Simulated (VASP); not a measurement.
# Ag3Os (Im-3m) in VASP: further runs

Ag3Os is run at these levels: PBE; tasks: relaxation of cell and atoms, single point.

All numbers are computed with VASP 6.6.1; they aren't measurements. Logs are shortened: lines on timing, memory, paths and dates and some standing lists are left out, and cuts for length are marked.

### 1 The cell of the first run

The structure is cubic, space group Im-3m (No. 229). Conventional cell: a = 5.424 Å, b = 5.424 Å, c = 5.424 Å, α = 90.00°, β = 90.00°, γ = 90.00°. Within 3.6 Å of Ag (site symmetry 4/mmm) lie 4 Ag at 2.71 Å and 2 Os at 2.71 Å. Within 3.6 Å of Os (site symmetry m-3m) lie 6 Ag at 2.71 Å.

The cell was generated, and may not be a known phase.

### 2 Relaxation of cell and atoms, PBE

File INCAR:

```
SYSTEM = Ag3Os
PREC = Accurate
ENCUT = 600
EDIFF = 1E-7
ISMEAR = 0
SIGMA = 0.2
LREAL = .FALSE.
LASPH = .TRUE.
NELM = 120
ALGO = Normal
ISIF = 3
LWAVE = .FALSE.
LCHARG = .FALSE.
GGA = PE
IBRION = 2
NSW = 36
EDIFFG = -0.08
GGA_COMPAT = .FALSE.
NELMIN = 4
```

File KPOINTS:

```
Automatic mesh
0
G
  5 5 5
  0 0 0
```

File POSCAR:

```
Ag3Os
1.0
   -2.7117808100      2.7117808100      2.7117808100
    2.7117808100     -2.7117808100      2.7117808100
    2.7117808100      2.7117808100     -2.7117808100
Ag Os
3 1
Direct
    0.0000000000      0.5000000000      0.5000000000
    0.5000000000      0.0000000000      0.5000000000
    0.5000000000      0.5000000000      0.0000000000
    0.0000000000      0.0000000000      0.0000000000
```

Potentials or basis: VASP PAW PBE potentials, release 64 (Ag, Os).

The run is started by

```bash
$ cat potpaw_PBE.64/Ag/POTCAR potpaw_PBE.64/Os/POTCAR > POTCAR
$ mpirun -np 1 vasp_std > vasp.out
```

OUTCAR:

```text
SYSTEM = Ag3Os
   PREC = Accurate
   ENCUT = 600
   EDIFF = 1E-7
   ISMEAR = 0
   LREAL = .FALSE.
   LASPH = .TRUE.
   NELM = 120
   ISIF = 3
   GGA = PE
   IBRION = 2
   NSW = 36
   EDIFFG = -0.08
   NELMIN = 4

 ion  position               nearest neighbor table
   1  0.000  0.500  0.500-   2 2.71   3 2.71   4 2.71   4 2.71   3 2.71   2 2.71
   2  0.500  0.000  0.500-   1 2.71   3 2.71   4 2.71   3 2.71   4 2.71   1 2.71
   3  0.500  0.500  0.000-   1 2.71   2 2.71   4 2.71   2 2.71   1 2.71   4 2.71
   4  0.000  0.000  0.000-   1 2.71   2 2.71   3 2.71   1 2.71   2 2.71   3 2.71

  LATTYP: Found a body centered cubic cell.
 ALAT       =     5.4235616200

  Lattice vectors:

 A1 = (  -2.7117808100,   2.7117808100,   2.7117808100)
 A2 = (   2.7117808100,  -2.7117808100,   2.7117808100)
 A3 = (   2.7117808100,   2.7117808100,  -2.7117808100)

Analysis of symmetry for initial positions (statically):
=====================================================================
 Subroutine PRICEL returns:
 Original cell was already a primitive cell.

 Routine SETGRP: Setting up the symmetry group for a
 body centered cubic supercell.

 Subroutine GETGRP returns: Found 48 space group operations
 (whereof 48 operations were pure point group operations)
 out of a pool of 48 trial point group operations.

The static configuration has the point symmetry O_h .

Analysis of symmetry for dynamics (positions and initial velocities):
=====================================================================
 Subroutine PRICEL returns:
 Original cell was already a primitive cell.

 Routine SETGRP: Setting up the symmetry group for a
 body centered cubic supercell.

 Subroutine GETGRP returns: Found 48 space group operations
 (whereof 48 operations were pure point group operations)
 out of a pool of 48 trial point group operations.

The dynamic configuration has the point symmetry O_h .

 Subroutine INISYM returns: Found 48 space group operations
 (whereof 48 operations are pure point group operations),
 and found     1 'primitive' translations

----------------------------------------------------------------------------------------

                                     Primitive cell

  volume of cell :      79.7671

  direct lattice vectors                    reciprocal lattice vectors
    -2.711780810  2.711780810  2.711780810     0.000000000  0.184380684  0.184380684
     2.711780810 -2.711780810  2.711780810     0.184380684  0.000000000  0.184380684
     2.711780810  2.711780810 -2.711780810     0.184380684  0.184380684  0.000000000

  length of vectors
     4.696942142  4.696942142  4.696942142     0.260753664  0.260753664  0.260753664

  position of ions in fractional coordinates (direct lattice)
     0.000000000  0.500000000  0.500000000
     0.500000000  0.000000000  0.500000000
     0.500000000  0.500000000  0.000000000
     0.000000000  0.000000000  0.000000000

  ion indices of the primitive-cell ions
   primitive index   ion index
                 1           1
                 2           2
                 3           3
                 4           4

----------------------------------------------------------------------------------------

 KPOINTS: Automatic mesh

Automatic generation of k-mesh.
 Grid dimensions read from file:
 generate k-points for:    5    5    5

 Generating k-lattice:

  Cartesian coordinates                     Fractional coordinates (reciprocal lattice)
     0.000000000  0.036876137  0.036876137     0.200000000  0.000000000  0.000000000
     0.036876137  0.000000000  0.036876137     0.000000000  0.200000000  0.000000000
     0.036876137  0.036876137  0.000000000     0.000000000  0.000000000  0.200000000

  Length of vectors
     0.052150733  0.052150733  0.052150733

  Shift w.r.t. Gamma in fractional coordinates (k-lattice)
     0.000000000  0.000000000  0.000000000

 Subroutine IBZKPT returns following result:
 ===========================================

 Found     10 irreducible k-points:

 Following reciprocal coordinates:
            Coordinates               Weight
  0.000000  0.000000  0.000000      1.000000
  0.200000  0.000000  0.000000     12.000000
  0.400000  0.000000  0.000000     12.000000
  0.200000  0.200000  0.000000     24.000000
  0.400000  0.200000  0.000000     24.000000
  0.200000  0.200000  0.200000      8.000000
 -0.200000  0.200000  0.200000      6.000000
 -0.400000  0.400000  0.200000     24.000000
 -0.400000 -0.400000  0.200000      8.000000
 -0.400000  0.400000  0.400000      6.000000
   k-points           NKPTS =     10   k-points in BZ     NKDIM =     10   number of bands    NBANDS=     24
   number of dos      NEDOS =    301   number of ions     NIONS =      4
   total plane-waves  NPLWV =  64000
   dimension x,y,z NGX =    40 NGY =   40 NGZ =   40
   dimension x,y,z NGXF=    80 NGYF=   80 NGZF=   80
   ions per type =               3   1
   NGX,Y,Z   is equivalent  to a cutoff of  14.16, 14.16, 14.16 a.u.
   NGXF,Y,Z  is equivalent  to a cutoff of  28.32, 28.32, 28.32 a.u.
 SYSTEM =  Ag3Os
   PREC   = accura    normal or accurate (medium, high low for compatibility)
   ISTART =      0    job   : 0-new  1-cont  2-samecut
   ICHARG =      2    charge: 1-file 2-atom 10-const
   ISPIN  =      1    spin polarized calculation?
   LNONCOLLINEAR =      F non collinear calculations
   LSORBIT =      F    spin-orbit coupling
   LASPH  =      T    aspherical Exc in radial PAW
   ENCUT  =  600.0 eV  44.10 Ry    6.64 a.u.   9.38  9.38  9.38*2*pi/ulx,y,z
   NELM   =    120;   NELMIN=  4; NELMDL= -5     # of ELM steps
   EDIFF  = 0.1E-06   stopping-criterion for ELM
   LREAL  =      F    real-space projection
   EDIFFG = -.8E-01   stopping-criterion for IOM
   NSW    =     36    number of steps for IOM
   IBRION =      2    ionic relax: 0-MD 1-quasi-New 2-CG
   NFREE  =      1    steps in history (QN), initial steepest desc. (CG)
   ISIF   =      3    stress and relaxation
   ISYM   =      2    0-nonsym 1-usesym 2-fastsym
   POTIM  = 0.5000    time-step for ionic-motion
   TEBEG  =    0.0;   TEEND  =   0.0 temperature during run
   PSTRESS=    0.0 pullay stress
   NELECT =      41.0000    total number of electrons
   NUPDOWN=      -1.0000    fix difference up-down
   EMIN   =  10.00;   EMAX   =-10.00  energy-range for DOS
   EFERMI =   0.00;   METHOD = LEGACY
   ISMEAR =     0;   SIGMA  =   0.20  broadening in eV -4-tet -1-fermi 0-gaus
   EFERMI_NEDOS =   21; number of points for ismear=-14 and -15
   IALGO  =     38    algorithm
   IMIX   =      4    mixing-type and parameters
     AMIX     =   0.40;   BMIX     =  1.00
     AMIX_MAG =   1.60;   BMIX_MAG =  1.00
  volume/ion in A,a.u.               =      19.94       134.57
  Fermi-wavevector in a.u.,A,eV,Ry     =   1.311379  2.478147 23.398139  1.719715
  Thomas-Fermi vector in A             =   2.441844
   LORBIT       =      0    0 simple, 1 ext, 2 COOP (PROOUT), +10 PAW based schemes
   GGA     = PE    functional components
   LHFCALC =     F    Hartree Fock is set to
   AEXX    =    0.0000 exact exchange contribution
   IVDW    =     0    specifies the selected vdW correction
   LEPSILON=     F    determine dielectric tensor
   LRPA    =     F    only Hartree local field effects (RPA)
 conjugate gradient relaxation of ions
 non-spin polarized calculation
 Gauss-broadening in eV      SIGMA  =   0.20
  energy-cutoff  :      600.00
  volume of cell :       79.77
 maximum number of plane-waves:      2685
 NGX is ok and might be reduce to    40

--------------------------------------- Ionic step        1  -------------------------------------------

 number of electron      41.0000003 magnetization

 Free energy of the ion-electron system (eV)
  ---------------------------------------------------
  ext. energy  EPLUGINS =         0.00000000
  ---------------------------------------------------
  free energy    TOTEN  =       -14.02383926 eV

  energy without entropy =      -13.86978794  energy(sigma->0) =      -13.94681360

------------------------ aborting loop because EDIFF is reached ----------------------------------------

  FORCE on cell =-STRESS in cart. coord.  units (eV):
  Direction    XX          YY          ZZ          XY          YZ          ZX
  --------------------------------------------------------------------------------------
  -------------------------------------------------------------------------------------
  Total       -0.6850204     -0.6850204     -0.6850204     -0.0000000     -0.0000000     -0.0000000
  in kB      -13.7591106    -13.7591106    -13.7591106     -0.0000000     -0.0000000     -0.0000000
  external PRESSURE =     -13.7591106 kB  Pullay stress =       0.0000000 kB

 VOLUME and BASIS-vectors are now :
 -----------------------------------------------------------------------------
  energy-cutoff  :      600.00
  volume of cell :       79.77
      direct lattice vectors                 reciprocal lattice vectors
    -2.711780810  2.711780810  2.711780810     0.000000000  0.184380684  0.184380684
     2.711780810 -2.711780810  2.711780810     0.184380684  0.000000000  0.184380684
     2.711780810  2.711780810 -2.711780810     0.184380684  0.184380684  0.000000000

 POSITION                                       TOTAL-FORCE (eV/Angst)
 -----------------------------------------------------------------------------------
      2.71178      0.00000      0.00000         0.000000     -0.000000     -0.000000
      0.00000      2.71178      0.00000         0.000000      0.000000      0.000000
      0.00000      0.00000      2.71178        -0.000000      0.000000      0.000000
      0.00000      0.00000      0.00000        -0.000000     -0.000000      0.000000
 -----------------------------------------------------------------------------------
    total drift:                               -0.000000     -0.000000      0.000000

  FREE ENERGIE OF THE ION-ELECTRON SYSTEM (eV)
  ---------------------------------------------------
  free  energy   TOTEN  =       -14.0238392555 eV
[... 17 lines left out ...]
 VOLUME and BASIS-vectors are now :
 -----------------------------------------------------------------------------
  energy-cutoff  :      600.00
  volume of cell :       77.81
      direct lattice vectors                 reciprocal lattice vectors
    -2.689376617  2.689376617  2.689376617     0.000000000  0.185916690  0.185916690
     2.689376617 -2.689376617  2.689376617     0.185916690  0.000000000  0.185916690
     2.689376617  2.689376617 -2.689376617     0.185916690  0.185916690  0.000000000

 POSITION                                       TOTAL-FORCE (eV/Angst)
 -----------------------------------------------------------------------------------
      0.00000      2.68938      2.68938        -0.000000      0.000000      0.000000
      0.00000      2.68938      0.00000         0.000000     -0.000000     -0.000000
      2.68938      2.68938      0.00000        -0.000000      0.000000      0.000000
      2.68938      2.68938      2.68938         0.000000      0.000000      0.000000
 -----------------------------------------------------------------------------------
    total drift:                               -0.000000     -0.000000      0.000000

  FREE ENERGIE OF THE ION-ELECTRON SYSTEM (eV)
  ---------------------------------------------------
  free  energy   TOTEN  =       -14.0263882957 eV

  energy  without entropy=      -13.8763196941  energy(sigma->0) =      -13.95135399

--------------------------------------- Ionic step        3  -------------------------------------------

 number of electron      40.9999996 magnetization

 Free energy of the ion-electron system (eV)
  ---------------------------------------------------
  ext. energy  EPLUGINS =         0.00000000
  ---------------------------------------------------
  free energy    TOTEN  =       -14.02891652 eV

  energy without entropy =      -13.87722677  energy(sigma->0) =      -13.95307164

 E-fermi :   5.8257     XC(G=0): -11.4849

 val. band max:        5.8182750918   @ k =   0.4000   0.2000   0.0000
 cond. band min:       5.8542025733   @ k =   0.2000   0.0000   0.0000
 fundamental gap:      0.0359274815
 Fermi energy:         5.8256551666

 k-point     1 :       0.0000    0.0000    0.0000
  band No.  band energies     occupation
      1      -0.8904      2.00000
      2       0.2513      2.00000
      3       0.2513      2.00000
      4       0.2513      2.00000
      5       0.2519      2.00000
      6       0.2519      2.00000
[... 16 lines left out ...]
     23       9.9894      0.00000
     24       9.9894      0.00000

 k-point     2 :       0.2000    0.0000    0.0000
  band No.  band energies     occupation
      1      -0.4223      2.00000
      2       0.3761      2.00000
      3       0.4306      2.00000
      4       0.4573      2.00000
      5       0.4971      2.00000
      6       0.5242      2.00000
[... 245 lines left out ...]
 VOLUME and BASIS-vectors are now :
 -----------------------------------------------------------------------------
  energy-cutoff  :      600.00
  volume of cell :       78.60
      direct lattice vectors                 reciprocal lattice vectors
    -2.698546111  2.698546111  2.698546111     0.000000000  0.185284957  0.185284957
     2.698546111 -2.698546111  2.698546111     0.185284957  0.000000000  0.185284957
     2.698546111  2.698546111 -2.698546111     0.185284957  0.185284957  0.000000000

 POSITION                                       TOTAL-FORCE (eV/Angst)
 -----------------------------------------------------------------------------------
      2.69855      0.00000      0.00000         0.000000     -0.000000     -0.000000
      0.00000      2.69855      0.00000         0.000000     -0.000000      0.000000
      0.00000      0.00000      2.69855        -0.000000      0.000000      0.000000
      0.00000      0.00000      0.00000        -0.000000      0.000000     -0.000000
 -----------------------------------------------------------------------------------
    total drift:                               -0.000000     -0.000000      0.000000

  FREE ENERGIE OF THE ION-ELECTRON SYSTEM (eV)
  ---------------------------------------------------
  free  energy   TOTEN  =       -14.0289165228 eV

  energy  without entropy=      -13.8772267651  energy(sigma->0) =      -13.95307164

 reached required accuracy - stopping structural energy minimisation
```

Wall time 1.9 min (1 thread of Intel Xeon 8481C, shared host); peak memory 0.24 GiB.

What came out:

```
Free energy                           : -14.0289 eV
Relaxed volume                        : 19.65 Å³/atom
Relaxed cell                          : a = 4.674 Å, b = 4.674 Å, c = 4.674 Å, α = 109.47°, β = 109.47°, γ = 109.47°
Space group after relaxing (to 0.1 Å) : Im-3m (No. 229)
Energy gained by relaxing             : 1.3 meV/atom
Ionic steps                           : 3
Pressure after relaxing               : 0.0 GPa
Band gap on the k mesh                : zero (an odd number of electrons rules out a gap without spin polarisation)
```

Step by step:
| step | energy change (eV) | largest force (eV/Å) | pressure (GPa) | volume (Å³) |
| --- | --- | --- | --- | --- |
| 1 | 0.0000 | 0.0000 | -1.38 | 79.77 |
| 2 | -0.0025 | 0.0000 | 1.03 | 77.81 |
| 3 | -0.0051 | 0.0000 | 0.00 | 78.60 |

Final structure:
```
Ag Os
1.0
    -2.69855    2.69855    2.69855
     2.69855   -2.69855    2.69855
     2.69855    2.69855   -2.69855
Ag Os
3 1
Direct
  0.00000 0.50000 0.50000
  0.50000 0.00000 0.50000
  0.50000 0.50000 0.00000
  0.00000 0.00000 0.00000
```

Levels at points of the mesh, in eV from the Fermi level:
```tsv
k point	band 18	band 19	band 20	band 21	band 22	band 23
(0.00, 0.00, 0.00)	0.16	0.16	0.76	0.76	4.16	4.16
```

Caveat: spin-orbit coupling is left out, which moves the levels of the heavy elements.

(Continued in part 2 of 2.)

The gap in the log of VASP goes by the Fermi energy; the results here count the filled bands.